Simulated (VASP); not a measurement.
# Ge in VASP: notebook

The runs below take Ge through electric field gradients, with PBEsol.

All numbers are computed with VASP 6.6.1; they aren't measurements. Logs are shortened: lines on timing, memory, paths and dates and some standing lists are left out, and cuts for length are marked.

**1. The cell of the first run**

It takes space group R-3m (No. 166, trigonal). The conventional cell has a = 3.980 Å, b = 3.980 Å, c = 9.897 Å, α = 90.00°, β = 90.00°, γ = 120.00°. Ge (site symmetry 3m) has 4 Ge at 2.44 to 2.47 Å within 3.2 Å.

**2. Electric field gradients, PBEsol (equal xy, yz and zx shear strains of +1 %)**

INCAR reads:

```
PREC     = Accurate       # precision mode
ENCUT    = 520            # plane-wave cutoff, eV
EDIFF    = 1E-8           # SCF threshold, eV
ISMEAR   = -1             # smearing method
SIGMA    = 0.05           # smearing width, eV
LREAL    = F              # projectors in reciprocal space
LASPH    = T              # aspherical terms in the spheres
NELM     = 60             # most SCF steps
ALGO     = Normal         # electronic algorithm
ISIF     = 2              # what is computed and relaxed
LWAVE    = F              # write WAVECAR
LCHARG   = F              # write CHGCAR
GGA      = PS             # functional
LEFG     = T            
NBANDS   = 21             # bands
```

KPOINTS reads:

```
Automatic mesh
0
Gamma
  11 11 11
```

POSCAR reads:

```
Ge
1.0
    0.0282877000      2.8429138500      2.8429138500
    2.8429138500      0.0282877000      2.8429138500
    2.8429138500      2.8429138500      0.0282877000
Ge
2
Direct
    0.5000000000      0.5000000000      0.5000000000
    0.7500000000      0.7500000000      0.7500000000
```

Potentials or basis: VASP PAW PBE potentials, release 64 (Ge_d).

Command:

```bash
$ cat potpaw_PBE.64/Ge_d/POTCAR > POTCAR
$ mpirun -np 1 vasp_std > vasp.out
```

OUTCAR:

```text
PREC = Accurate
   ENCUT = 520
   EDIFF = 1E-8
   ISMEAR = -1
   LREAL = F
   LASPH = T
   NELM = 60
   ISIF = 2
   GGA = PS

 ion  position               nearest neighbor table
   1  0.500  0.500  0.500-   2 2.44   2 2.44   2 2.44   2 2.47
   2  0.750  0.750  0.750-   1 2.44   1 2.44   1 2.44   1 2.47

  LATTYP: Found a trigonal (rhomboedric) cell.
 ALAT       =     4.0205868366
 COS(alpha) =     0.5099250056

  Lattice vectors:

 A1 = (   0.0282877000,   2.8429138500,   2.8429138500)
 A2 = (   2.8429138500,   0.0282877000,   2.8429138500)
 A3 = (   2.8429138500,   2.8429138500,   0.0282877000)

Analysis of symmetry for initial positions (statically):
=====================================================================
 Subroutine PRICEL returns:
 Original cell was already a primitive cell.

 Routine SETGRP: Setting up the symmetry group for a
 trigonal (rhombohedral) supercell.

 Subroutine GETGRP returns: Found 12 space group operations
 (whereof  6 operations were pure point group operations)
 out of a pool of 12 trial point group operations.

The static configuration has the point symmetry C_3v.
 The point group associated with its full space group is D_3d.

Analysis of symmetry for dynamics (positions and initial velocities):
=====================================================================
 Subroutine PRICEL returns:
 Original cell was already a primitive cell.

 Routine SETGRP: Setting up the symmetry group for a
 trigonal (rhombohedral) supercell.

 Subroutine GETGRP returns: Found 12 space group operations
 (whereof  6 operations were pure point group operations)
 out of a pool of 12 trial point group operations.

The dynamic configuration has the point symmetry C_3v.
 The point group associated with its full space group is D_3d.

 Subroutine INISYM returns: Found 12 space group operations
 (whereof  6 operations are pure point group operations),
 and found     1 'primitive' translations

----------------------------------------------------------------------------------------

                                     Primitive cell

  volume of cell :      45.2679

  direct lattice vectors                    reciprocal lattice vectors
     0.028287700  2.842913850  2.842913850    -0.178522909  0.176764062  0.176764062
[... 122 lines left out ...]
   NGX = 15   NGY = 15   NGZ = 15

 number of electron      28.0000020 magnetization

 Free energy of the ion-electron system (eV)
  ---------------------------------------------------
  ext. energy  EPLUGINS =         0.00000000
  ---------------------------------------------------
  free energy    TOTEN  =        -9.86877673 eV

  energy without entropy =       -9.86818467  energy(sigma->0) =       -9.86848070

 E-fermi :   4.8789     XC(G=0): -10.1297

 val. band max:        4.8723142983   @ k =   0.0000   0.0000   0.0000
 cond. band min:       4.9628042743   @ k =   0.4545   0.0000  -0.0000
 fundamental gap:      0.0904899760
 Fermi energy:         4.8789313769

 k-point     1 :       0.0000    0.0000    0.0000
  band No.  band energies     occupation
      1     -19.9057      2.00000
      2     -19.9057      2.00000
      3     -19.8897      2.00000
      4     -19.8637      2.00000
      5     -19.8637      2.00000
      6     -19.6619      2.00000
[... 565 lines left out ...]
     20      14.4242      0.00000
     21      14.7044      0.00000

 [... further k-points ...]

------------------------ aborting loop because EDIFF is reached ----------------------------------------

  FORCE on cell =-STRESS in cart. coord.  units (eV):
  Direction    XX          YY          ZZ          XY          YZ          ZX
  --------------------------------------------------------------------------------------
  -------------------------------------------------------------------------------------
  Total        0.1663814      0.1663814      0.1663814     -0.2300895     -0.2300895     -0.2300895
  in kB        5.8887747      5.8887747      5.8887747     -8.1436089     -8.1436089     -8.1436089
  external PRESSURE =       5.8887747 kB  Pullay stress =       0.0000000 kB

 VOLUME and BASIS-vectors are now :
 -----------------------------------------------------------------------------
  energy-cutoff  :      520.00
  volume of cell :       45.27
      direct lattice vectors                 reciprocal lattice vectors
     0.028287700  2.842913850  2.842913850    -0.178522909  0.176764062  0.176764062
     2.842913850  0.028287700  2.842913850     0.176764062 -0.178522909  0.176764062
     2.842913850  2.842913850  0.028287700     0.176764062  0.176764062 -0.178522909

 POSITION                                       TOTAL-FORCE (eV/Angst)
 -----------------------------------------------------------------------------------
      2.85706      2.85706      2.85706         0.081777      0.081777      0.081777
      4.28559      4.28559      4.28559        -0.081777     -0.081777     -0.081777
 -----------------------------------------------------------------------------------
    total drift:                                0.000000     -0.000000     -0.000000

  FREE ENERGIE OF THE ION-ELECTRON SYSTEM (eV)
  ---------------------------------------------------
  free  energy   TOTEN  =        -9.8687767272 eV

  energy  without entropy=       -9.8681846693  energy(sigma->0) =       -9.86848070

 Electric field gradients (V/A^2)
---------------------------------------------------------------------
 ion       V_xx      V_yy      V_zz      V_xy      V_xz      V_yz
---------------------------------------------------------------------
   1       0.000     0.000     0.000     4.835     4.835     4.835
   2      -0.000     0.000     0.000     4.835     4.835     4.835
---------------------------------------------------------------------

 Electric field gradients after diagonalization (V/A^2)
 (convention: |V_zz| > |V_xx| > |V_yy|)
----------------------------------------------------------------------
 ion       V_xx      V_yy      V_zz     asymmetry (V_yy - V_xx)/ V_zz
----------------------------------------------------------------------
   1      -4.835    -4.835     9.670       0.000
   2      -4.835    -4.835     9.670       0.000
----------------------------------------------------------------------

           NMR quadrupolar parameters

 Cq : quadrupolar parameter    Cq=e*Q*V_zz/h
 eta: asymmetry parameters     (V_yy - V_xx)/ V_zz
 Q  : nuclear electric quadrupole moment in mb (millibarn)
----------------------------------------------------------------------
 ion       Cq(MHz)       eta       Q (mb)
----------------------------------------------------------------------
   1       0.023       0.000       1.000
   2       0.023       0.000       1.000
----------------------------------------------------------------------
```

stdout:

```text
POSCAR found type information on POSCAR Ge
 POSCAR found :  1 types and       2 ions
 scaLAPACK will be used
 -----------------------------------------------------------------------------
|                                                                             |
|                                                                             |
|     You enforced a specific xc type in the INCAR file but a different       |
|     I HOPE YOU KNOW WHAT YOU ARE DOING!                                     |
|                                                                             |
 -----------------------------------------------------------------------------

 LDA part: xc-table for (Slater+PW92), standard interpolation
 POSCAR, INCAR and KPOINTS ok, starting setup
 FFT: planning ... GRIDC
 FFT: planning ... GRID_SOFT
 FFT: planning ... GRID
 WAVECAR not read
 entering main loop
ion   1

ion   2
```

It took 1.8 min on 1 thread of AMD EPYC 7R13 (Zen 3), shared host; peak memory 0.21 GiB.

Results:

* Free energy: -9.8688 eV
* Pressure: 0.6 GPa
* Largest force: 0.142 eV/Å
* Band gap on the k mesh: zero (filled and empty bands touch)
* Largest electric field gradient by atom: Ge +9.7 V/Å²

Forces in eV/Å, atoms in the order of the input:
```
Ge   0.082  0.082  0.082
Ge  -0.082 -0.082 -0.082
```

Electric field gradients, principal values (V/Å²):
```csv
atom,least,middle,greatest (by size)
1 Ge,-4.835,-4.835,9.670
2 Ge,-4.835,-4.835,9.670
```

Caveat: the cell differs from its parent crystal (equal xy, yz and zx shear strains of +1 %); semilocal functionals underestimate gaps, and a narrow one can read as zero; without QUAD_EFG the Cq values of the log hold for a quadrupole moment of 1 mb, not for the nuclei; the PAW data sets were made with another functional, which shifts forces and pressure a little.

**3. Electric field gradients, PBEsol (equal xy, yz and zx shear strains of +2 %)**

INCAR reads:

```
SYSTEM = Ge
  PREC = Accurate
  ENCUT = 520
  EDIFF = 1E-8
  ISMEAR = -1
  SIGMA = 0.05
  LREAL = .False.
  LASPH = .True.
  NELM = 80
  ALGO = Normal
  ISIF = 2
  LWAVE = .False.
  LCHARG = .False.
  GGA = PS
  LEFG = .True.
  NBANDS = 21
```

KPOINTS reads:

```
Automatic mesh
0
Gamma
  11 11 11
  0 0 0
```

POSCAR reads:

```
Ge
1.0
    0.0565754000      2.8570577000      2.8570577000
    2.8570577000      0.0565754000      2.8570577000
    2.8570577000      2.8570577000      0.0565754000
Ge
2
Direct
    0.5000000000      0.5000000000      0.5000000000
    0.7500000000      0.7500000000      0.7500000000
```

Potentials or basis: VASP PAW PBE potentials, release 64 (Ge_d).

Command:

```bash
$ cat potpaw_PBE.64/Ge_d/POTCAR > POTCAR
$ mpirun -np 1 vasp_std > vasp.out
```

OUTCAR:

```text
SYSTEM = Ge
   PREC = Accurate
   ENCUT = 520
   EDIFF = 1E-8
   ISMEAR = -1
   LREAL = .False.
   LASPH = .True.
   NELM = 80
   ISIF = 2
   GGA = PS

 ion  position               nearest neighbor table
   1  0.500  0.500  0.500-   2 2.43   2 2.43   2 2.43   2 2.50
   2  0.750  0.750  0.750-   1 2.43   1 2.43   1 2.43   1 2.50

  LATTYP: Found a trigonal (rhomboedric) cell.
 ALAT       =     4.0408858160
 COS(alpha) =     0.5197000882

  Lattice vectors:

[... 790 lines left out ...]

  FREE ENERGIE OF THE ION-ELECTRON SYSTEM (eV)
  ---------------------------------------------------
  free  energy   TOTEN  =        -9.8586014928 eV

  energy  without entropy=       -9.8578989665  energy(sigma->0) =       -9.85825023

 Electric field gradients (V/A^2)
---------------------------------------------------------------------
 ion       V_xx      V_yy      V_zz      V_xy      V_xz      V_yz
---------------------------------------------------------------------
   1       0.000     0.000     0.000     9.575     9.575     9.575
   2       0.000     0.000     0.000     9.575     9.575     9.575
---------------------------------------------------------------------

 Electric field gradients after diagonalization (V/A^2)
 (convention: |V_zz| > |V_xx| > |V_yy|)
----------------------------------------------------------------------
 ion       V_xx      V_yy      V_zz     asymmetry (V_yy - V_xx)/ V_zz
----------------------------------------------------------------------
   1      -9.575    -9.575    19.150       0.000
   2      -9.575    -9.575    19.150       0.000
----------------------------------------------------------------------

           NMR quadrupolar parameters

 Cq : quadrupolar parameter    Cq=e*Q*V_zz/h
 eta: asymmetry parameters     (V_yy - V_xx)/ V_zz
 Q  : nuclear electric quadrupole moment in mb (millibarn)
----------------------------------------------------------------------
 ion       Cq(MHz)       eta       Q (mb)
----------------------------------------------------------------------
   1       0.046       0.000       1.000
   2       0.046       0.000       1.000
----------------------------------------------------------------------
```

stdout:

```text
POSCAR found type information on POSCAR Ge
 POSCAR found :  1 types and       2 ions
 scaLAPACK will be used
 -----------------------------------------------------------------------------
|                                                                             |
|                                                                             |
|     You enforced a specific xc type in the INCAR file but a different       |
|     I HOPE YOU KNOW WHAT YOU ARE DOING!                                     |
|                                                                             |
 -----------------------------------------------------------------------------

 LDA part: xc-table for (Slater+PW92), standard interpolation
 POSCAR, INCAR and KPOINTS ok, starting setup
 FFT: planning ... GRIDC
 FFT: planning ... GRID_SOFT
 FFT: planning ... GRID
 WAVECAR not read
 entering main loop
ion   1

ion   2
```

Run time: 1.9 min. Hardware: 1 thread of AMD EPYC 7R13 (Zen 3), shared host; peak memory 0.21 GiB.

Results:

```yaml
Free_energy: -9.8586 eV
Pressure: 0.7 GPa
Largest_force: 0.268 eV/Å
Band_gap_on_the_k_mesh: zero (filled and empty bands touch)
Largest_electric_field_gradient_by_atom: Ge +19.1 V/Å²
```

Forces on the atoms (eV/Å):
```
Ge   0.155  0.155  0.155
Ge  -0.155 -0.155 -0.155
```

Levels at points of the mesh, in eV from the Fermi level:
```csv
k point,band 12,band 13,band 14,band 15,band 16,band 17
"(0.00, 0.00, 0.00)",-0.04,-0.04,0.02,0.02,2.29,2.69
```

Electric field gradients, principal values (V/Å²):
| atom | least | middle | greatest (by size) |
| --- | --- | --- | --- |
| 1 Ge | -9.575 | -9.575 | 19.150 |
| 2 Ge | -9.575 | -9.575 | 19.150 |

Caveat: the cell differs from its parent crystal (equal xy, yz and zx shear strains of +2 %); semilocal functionals underestimate gaps, and a narrow one can read as zero; without QUAD_EFG the Cq values of the log hold for a quadrupole moment of 1 mb, not for the nuclei; the PAW data sets were made with another functional, which shifts forces and pressure a little.

(Continued in part 2 of 2.)

The gap in the log of VASP goes by the Fermi energy; the results here count the filled bands.